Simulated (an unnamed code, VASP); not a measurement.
Two plane-wave programs on SnO2

```xyz
6
Lattice="4.7880 0.0000 0.0000 0.0000 4.8666 0.0000 0.0000 0.0000 3.2409" Properties=species:S:1:pos:R:3 pbc="T T T"
Sn    2.3940    2.4333    1.6204
Sn    0.0000    0.0000    0.0000
O     1.3974    1.5624    0.0000
O     3.7914    0.8709    1.6204
O     0.9966    3.9957    1.6204
O     3.3906    3.3042    0.0000
```

Alike in both runs: task single point; functional LDA; k mesh 4 × 4 × 6; occupations gaussian, width 0.1 eV; no spin polarisation.

```csv
,VASP,unnamed code
version,VASP 6.6.1,unnamed code
potentials or method,"VASP PAW LDA potentials, release 64 (Sn_d, O), cutoff 520 eV","scalar-relativistic, plane waves, PAW"
valence electrons in the cell,52,52
```

The unnamed code gave:

```
gap on the k mesh at the Fermi level (eV)                     : 0.69
least direct gap on the mesh (eV)                             : 0.69
pressure (GPa)                                                : -11.5
traceless stress, the component that is largest in VASP (GPa) : -1.36
rms of the force components (eV/Å)                            : 0.082
```

Task: Which values does VASP return?

Result: gap on the k mesh at the Fermi level (eV): 0.70; least direct gap on the mesh (eV): 0.70; pressure (GPa): -10.4; traceless stress, the component that is largest in VASP (GPa): -1.03; rms of the force components (eV/Å): 0.071.

LDA's correlation is that of Perdew and Zunger in VASP and of Perdew and Wang (1992) in the unnamed code. Atom by atom the forces differ by 0.013 eV/Å (rms over components).

How long it took:

|  | VASP | unnamed code |
| --- | --- | --- |
| wall time | not given | 0.54 s |
| run on | 1 core | 4 threads |
| processor | Intel Xeon 6975P-C (Granite Rapids) | AMD EPYC 9R45 (Zen 5) |
| launch command | `mpirun -np 1 vasp_std > vasp.out` | `dft run input.yaml --threads 4 --pin off --max-ram 12288MiB --backend cpu --events-out ev --progress --plain --runs-dir out` |

Each time is that of a single run on a shared host, so it is rough. A time includes anything else that the run computed. The unnamed code was a development build. These times show the scale of the cost.
